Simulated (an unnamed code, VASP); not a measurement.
# MnS in VASP and in the unnamed code

```
Mn S
1.0
     0.00000    2.61225    2.61225
     2.61225    0.00000    2.61225
     2.61225    2.61225    0.00000
Mn S
1 1
Direct
  0.00000 0.00000 0.00000
  0.50000 0.50000 0.50000
```

Alike in both runs: task single point; functional LDA; k mesh 6 × 6 × 6; occupations gaussian, width 0.05 eV; non-collinear spin, spin-orbit coupling.

|  | VASP | unnamed code |
| --- | --- | --- |
| version | VASP 6.6.1 | unnamed code |
| potentials or method | VASP PAW LDA potentials, release 64 (Mn_sv, S) | plane waves, PAW |
| plane-wave cutoff (eV) | 680 | 420 |
| valence electrons in the cell | 21 | 21 |

|  | VASP | unnamed code | unnamed code less VASP |
| --- | --- | --- | --- |
| pressure (GPa) | -13.7 | -12.2 | +1.43 |
| net moment per atom (μB) | 2.23 | 2.28 | +0.052 |

LDA's correlation is that of Perdew and Zunger in VASP and of Perdew and Wang (1992) in the unnamed code. The unnamed code's warnings: specified occupation not kept, stress scf threshold loose, symmetry narrowed by occupation matrices.

Run times:

- unnamed code: 34 s of wall time on 2 threads of an Intel Xeon 6975P-C (Granite Rapids), started by `dft run input.yaml --threads 2 --pin off --max-ram 3072MiB --backend cpu --events-out ev --progress --plain --runs-dir out`.

Each time is that of a single run on a host shared with other jobs, which can slow it. A run may also have computed things that aren't shown. The unnamed code was a development build. These times show the scale of the cost.
